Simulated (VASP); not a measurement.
# Sc3Al (P1) in VASP: single point with PBE

Aim: the single point of Sc3Al with PBE.

Program: VASP 6.6.1. These are calculated values, not measurements. Logs are shortened: lines on timing, memory, paths and dates and some standing lists are left out, and cuts for length are marked.

**1. The cell of the first run**

The typed cell holds 8 atoms: a = 6.147 Å, b = 6.129 Å, c = 4.943 Å, α = 90.24°, β = 91.55°, γ = 121.83°.

**2. Single point, PBE**

POSCAR

```
Sc3Al
1.0
    6.1459880000     -0.0931500000     -0.0834800000
   -3.1536650000      5.2553900000     -0.0137310000
   -0.0673850000     -0.0517030000      4.9426440000
Sc Al
6 2
Direct
    0.8307700000      0.1606690000      0.2687890000
    0.6785180000      0.8382780000      0.7249320000
    0.8186950000      0.6824910000      0.2394870000
    0.1892330000      0.8161760000      0.7301800000
    0.3535060000      0.1741180000      0.2179960000
    0.1556020000      0.3491980000      0.7215380000
    0.3693590000      0.6851250000      0.2275060000
    0.6646710000      0.3145020000      0.7686690000
```

INCAR.step1

```
PREC = Accurate ; ENCUT = 400
EDIFF = 1E-6 ; ISMEAR = 1
SIGMA = 0.0108 ; LREAL = F
LASPH = T ; NELM = 120
ALGO = Normal ; ISIF = 2
LWAVE = F ; LCHARG = T
LMAXMIX = 4 ; GGA = PE
NBANDS = 46 ; GGA_COMPAT = F
NEDOS = 2001 ; LORBIT = 11
```

KPOINTS.step1

```
regular mesh
0
Gamma
  4 4 4
```

INCAR.step2

```
PREC = Accurate ; ENCUT = 400
EDIFF = 1E-6 ; ISMEAR = -5
SIGMA = 0.0108 ; LREAL = F
LASPH = T ; NELM = 120
ALGO = Normal ; ISIF = 2
LWAVE = F ; LCHARG = F
LMAXMIX = 4 ; GGA = PE
LORBIT = 10 ; NBANDS = 46
NEDOS = 2001 ; ICHARG = 11
GGA_COMPAT = F
```

KPOINTS.step2

```
regular mesh
0
Gamma
  6 6 6
```

Potentials or basis: VASP PAW PBE potentials, release 64 (Sc_sv, Al).

Launch:

```bash
> cat potpaw_PBE.64/Sc_sv/POTCAR potpaw_PBE.64/Al/POTCAR > POTCAR
> cp INCAR.step1 INCAR
> cp KPOINTS.step1 KPOINTS
> mpirun -np 1 vasp_std > vasp.out
> cp INCAR.step2 INCAR
> cp KPOINTS.step2 KPOINTS
> mpirun -np 1 vasp_std > vasp.out
```

OUTCAR:

```text
PREC = Accurate
   ENCUT = 400
   EDIFF = 1E-6
   ISMEAR = -5
   LREAL = F
   LASPH = T
   NELM = 120
   ISIF = 2
   GGA = PE
   LORBIT = 10
   ICHARG = 11

 ion  position               nearest neighbor table
   1  0.831  0.161  0.269-   6 2.76   7 2.80   2 2.84   3 2.90   5 2.98   8 2.99   8 3.03   2 3.14
                             7 3.19   5 3.19   3 3.24   6 3.24
   2  0.679  0.838  0.725-   1 2.84   3 2.89   7 2.90   4 2.94   6 2.95   8 2.97   3 2.98   7 3.01
                             6 3.03   1 3.14   8 3.17   4 3.21
   3  0.819  0.682  0.239-   7 2.77   2 2.89   1 2.90   5 2.91   2 2.98   8 3.00   4 3.08   5 3.08
                             1 3.24   4 3.25   8 3.28   7 3.38
   4  0.189  0.816  0.730-   6 2.76   8 2.91   2 2.94   7 2.95   7 3.02   5 3.02   3 3.08   8 3.08
                             5 3.18   2 3.21   3 3.25   6 3.38
   5  0.354  0.174  0.218-   8 2.80   3 2.91   1 2.98   4 3.02   7 3.05   3 3.08   7 3.08   8 3.13
                             6 3.15   4 3.18   1 3.19   6 3.22
   6  0.156  0.349  0.722-   4 2.76   1 2.76   8 2.93   2 2.95   7 3.02   2 3.03   7 3.05   5 3.15
                             5 3.22   1 3.24   8 3.25   4 3.38
   7  0.369  0.685  0.228-   3 2.77   1 2.80   2 2.90   4 2.95   2 3.01   4 3.02   6 3.02   6 3.05
                             5 3.05   5 3.08   1 3.19   3 3.38
   8  0.665  0.315  0.769-   5 2.80   4 2.91   6 2.93   2 2.97   1 2.99   3 3.00   1 3.03   4 3.08
                             5 3.13   2 3.17   6 3.25   3 3.28

  LATTYP: Found a triclinic cell.
 ALAT       =     5.9675932110
 B/A-ratio  =     1.0270509699
 C/A-ratio  =     0.8283697525
 COS(alpha) =     0.0041942358
 COS(beta)  =     0.0321701339
 COS(gamma) =     0.4837699812

  Lattice vectors:

 A1 = (  -2.9923230000,  -5.1622400000,   0.0972110000)
 A2 = (   3.1536650000,  -5.2553900000,   0.0137310000)
 A3 = (  -0.0673850000,  -0.0517030000,   4.9426440000)

Analysis of symmetry for initial positions (statically):
=====================================================================
 Subroutine PRICEL returns:
 Original cell was already a primitive cell.

 Routine SETGRP: Setting up the symmetry group for a
 triclinic supercell.

 Subroutine GETGRP returns: Found  1 space group operations
 (whereof  1 operations were pure point group operations)
 out of a pool of  2 trial point group operations.

The static configuration has the point symmetry C_1 .

Analysis of symmetry for dynamics (positions and initial velocities):
=====================================================================
 Subroutine PRICEL returns:
 Original cell was already a primitive cell.

 Routine SETGRP: Setting up the symmetry group for a
 triclinic supercell.

 Subroutine GETGRP returns: Found  1 space group operations
 (whereof  1 operations were pure point group operations)
 out of a pool of  2 trial point group operations.

The dynamic configuration has the point symmetry C_1 .

 Subroutine INISYM returns: Found  1 space group operations
 (whereof  1 operations are pure point group operations),
 and found     1 'primitive' translations

----------------------------------------------------------------------------------------

                                     Primitive cell

  volume of cell :     158.1457

  direct lattice vectors                    reciprocal lattice vectors
     6.145988000 -0.093150000 -0.083480000     0.164246135  0.098569695  0.003270330
    -3.153665000  5.255390000 -0.013731000     0.002938579  0.192049577  0.002049016
    -0.067385000 -0.051703000  4.942644000     0.002782239  0.002198344  0.202381790

  length of vectors
     6.147260718  6.129022396  4.943373711     0.191581504  0.192082987  0.202412852

  position of ions in fractional coordinates (direct lattice)
     0.830770000  0.160669000  0.268789000
     0.678518000  0.838278000  0.724932000
     0.818695000  0.682491000  0.239487000
     0.189233000  0.816176000  0.730180000
     0.353506000  0.174118000  0.217996000
     0.155602000  0.349198000  0.721538000
     0.369359000  0.685125000  0.227506000
     0.664671000  0.314502000  0.768669000

  ion indices of the primitive-cell ions
   primitive index   ion index
                 1           1
                 2           2
                 3           3
                 4           4
                 5           5
                 6           6
                 7           7
                 8           8

----------------------------------------------------------------------------------------

 KPOINTS: regular mesh

Automatic generation of k-mesh.
 Grid dimensions read from file:
 generate k-points for:    6    6    6

 Generating k-lattice:

  Cartesian coordinates                     Fractional coordinates (reciprocal lattice)
     0.027374356  0.016428283  0.000545055     0.166666667 -0.000000000  0.000000000
     0.000489763  0.032008263  0.000341503    -0.000000000  0.166666667 -0.000000000
     0.000463707  0.000366391  0.033730298     0.000000000 -0.000000000  0.166666667

  Length of vectors
     0.031930251  0.032013831  0.033735475

  Shift w.r.t. Gamma in fractional coordinates (k-lattice)
     0.000000000  0.000000000  0.000000000

 TETIRR: Found    648 inequivalent tetrahedra from     1296

 Subroutine IBZKPT returns following result:
 ===========================================

 Found    112 irreducible k-points:

 Following reciprocal coordinates:
            Coordinates               Weight
  0.000000  0.000000  0.000000      1.000000
  0.166667  0.000000  0.000000      2.000000
  0.333333  0.000000  0.000000      2.000000
  0.500000  0.000000 -0.000000      1.000000
  0.000000  0.166667  0.000000      2.000000
  0.166667  0.166667 -0.000000      2.000000
[... 16 lines left out ...]
  0.333333 -0.000000  0.166667      2.000000
  0.500000  0.000000  0.166667      2.000000
 [... further k-points ...]
   k-points           NKPTS =    112   k-points in BZ     NKDIM =    112   number of bands    NBANDS=     46
   number of dos      NEDOS =   2001   number of ions     NIONS =      8
   total plane-waves  NPLWV =  51200
   dimension x,y,z NGX =    40 NGY =   40 NGZ =   32
   dimension x,y,z NGXF=    80 NGYF=   80 NGZF=   64
   ions per type =               6   2
   NGX,Y,Z   is equivalent  to a cutoff of  10.82, 10.85, 10.76 a.u.
   NGXF,Y,Z  is equivalent  to a cutoff of  21.64, 21.70, 21.52 a.u.
 SYSTEM =  unknown system
   PREC   = accura    normal or accurate (medium, high low for compatibility)
   ISTART =      0    job   : 0-new  1-cont  2-samecut
   ICHARG =     11    charge: 1-file 2-atom 10-const
   ISPIN  =      1    spin polarized calculation?
   LNONCOLLINEAR =      F non collinear calculations
   LSORBIT =      F    spin-orbit coupling
   LASPH  =      T    aspherical Exc in radial PAW
   ENCUT  =  400.0 eV  29.40 Ry    5.42 a.u.  10.02  9.99  8.06*2*pi/ulx,y,z
   NELM   =    120;   NELMIN=  2; NELMDL=  0     # of ELM steps
   EDIFF  = 0.1E-05   stopping-criterion for ELM
   LREAL  =      F    real-space projection
[... 7 lines left out ...]
   TEBEG  =    0.0;   TEEND  =   0.0 temperature during run
   PSTRESS=    0.0 pullay stress
   NELECT =      72.0000    total number of electrons
   NUPDOWN=      -1.0000    fix difference up-down
   EMIN   =  10.00;   EMAX   =-10.00  energy-range for DOS
   EFERMI =   0.00;   METHOD = LEGACY
   ISMEAR =    -5;   SIGMA  =   0.01  broadening in eV -4-tet -1-fermi 0-gaus
   EFERMI_NEDOS =   21; number of points for ismear=-14 and -15
   IALGO  =     38    algorithm
   IMIX   =      4    mixing-type and parameters
     AMIX     =   0.40;   BMIX     =  1.00
     AMIX_MAG =   1.60;   BMIX_MAG =  1.00
  volume/ion in A,a.u.               =      19.77       133.40
  Fermi-wavevector in a.u.,A,eV,Ry     =   1.259408  2.379937 21.580329  1.586109
  Thomas-Fermi vector in A             =   2.392970
   LORBIT       =     10    0 simple, 1 ext, 2 COOP (PROOUT), +10 PAW based schemes
   GGA     = PE    functional components
   LHFCALC =     F    Hartree Fock is set to
   AEXX    =    0.0000 exact exchange contribution
   IVDW    =     0    specifies the selected vdW correction
   LEPSILON=     F    determine dielectric tensor
   LRPA    =     F    only Hartree local field effects (RPA)
 non-spin polarized calculation
 Fermi weights with tetrahedron method with Bloechl corrections
  energy-cutoff  :      400.00
  volume of cell :      158.15
 maximum number of plane-waves:      2900

 number of electron      72.0000000 magnetization

 Free energy of the ion-electron system (eV)
  ---------------------------------------------------
  ext. energy  EPLUGINS =         0.00000000
  ---------------------------------------------------
  free energy    TOTEN  =       -45.84329319 eV

  energy without entropy =      -45.84329319  energy(sigma->0) =      -45.84329319

 E-fermi :   5.2998     XC(G=0): -10.4717

 val. band max:        5.3388062372   @ k =   0.3333   0.1667   0.5000
 cond. band min:       5.2111913024   @ k =  -0.0000   0.0000   0.5000
 fundamental gap:     -0.1276149347
 Fermi energy:         5.2998472195

 k-point     1 :       0.0000    0.0000    0.0000
  band No.  band energies     occupation
      1     -43.9542      2.00000
      2     -43.8825      2.00000
      3     -43.8261      2.00000
      4     -43.8115      2.00000
      5     -43.6598      2.00000
      6     -43.5858      2.00000
[... 38 lines left out ...]
     45       7.0150      0.00000
     46       7.7989      0.00000
[... 1086 lines left out ...]
      6     -43.5904      2.00000
[... 38 lines left out ...]
     45       7.1073      0.00000
     46       7.2114      0.00000

 [... further k-points ...]

------------------------ aborting loop because EDIFF is reached ----------------------------------------

  FORCE on cell =-STRESS in cart. coord.  units (eV):
  Direction    XX          YY          ZZ          XY          YZ          ZX
  --------------------------------------------------------------------------------------
  -------------------------------------------------------------------------------------
  Total        8.9336756     10.5168697      6.8911047      1.3941759      0.9951618      1.1234669
  in kB       90.5072791    106.5466555     69.8139443     14.1244288     10.0820078     11.3818700
  external PRESSURE =      88.9559596 kB  Pullay stress =       0.0000000 kB

 VOLUME and BASIS-vectors are now :
 -----------------------------------------------------------------------------
  energy-cutoff  :      400.00
  volume of cell :      158.15
      direct lattice vectors                 reciprocal lattice vectors
     6.145988000 -0.093150000 -0.083480000     0.164246135  0.098569695  0.003270330
    -3.153665000  5.255390000 -0.013731000     0.002938579  0.192049577  0.002049016
    -0.067385000 -0.051703000  4.942644000     0.002782239  0.002198344  0.202381790

 POSITION                                       TOTAL-FORCE (eV/Angst)
 -----------------------------------------------------------------------------------
      4.58109      0.75309      1.25697        -0.612072      1.297045     -1.127986
      1.47767      4.30479      3.51493        -0.181031     -0.641744      0.904574
      2.86320      3.49811      1.10598         1.562950     -0.926079     -0.228631
     -1.46013      4.23394      3.58202        -0.808273      0.512083     -0.048090
      1.60884      0.87086      1.04558        -0.328022     -0.076743      0.637379
     -0.19355      1.78337      3.54852         1.423258     -0.261715      0.662147
      0.09409      3.55443      1.08424        -1.038286     -0.590474      0.128413
      3.04143      1.55117      3.73945        -0.018524      0.687627     -0.927806
 -----------------------------------------------------------------------------------
    total drift:                                0.003160     -0.003741      0.006479

  FREE ENERGIE OF THE ION-ELECTRON SYSTEM (eV)
  ---------------------------------------------------
  free  energy   TOTEN  =       -45.8432931856 eV

  energy  without entropy=      -45.8432931856  energy(sigma->0) =      -45.84329319

 total charge

# of ion       s       p       d       tot
------------------------------------------
    1        2.278   6.138   1.183   9.599
    2        2.283   6.140   1.199   9.622
    3        2.283   6.132   1.152   9.567
    4        2.273   6.127   1.138   9.537
    5        2.274   6.128   1.112   9.514
    6        2.282   6.121   1.161   9.563
    7        0.425   0.417   0.000   0.842
    8        0.424   0.409   0.000   0.832
--------------------------------------------------
tot         14.521  37.612   6.944  59.077
```

Run time: 20 min. Hardware: 1 thread of Intel Xeon 8259CL, shared host; peak memory 0.49 GiB.

What came out:

* Valence electrons inside the program's atomic spheres: Sc 9.60, 9.62, 9.57, 9.54, 9.51, 9.56; Al 0.84, 0.83
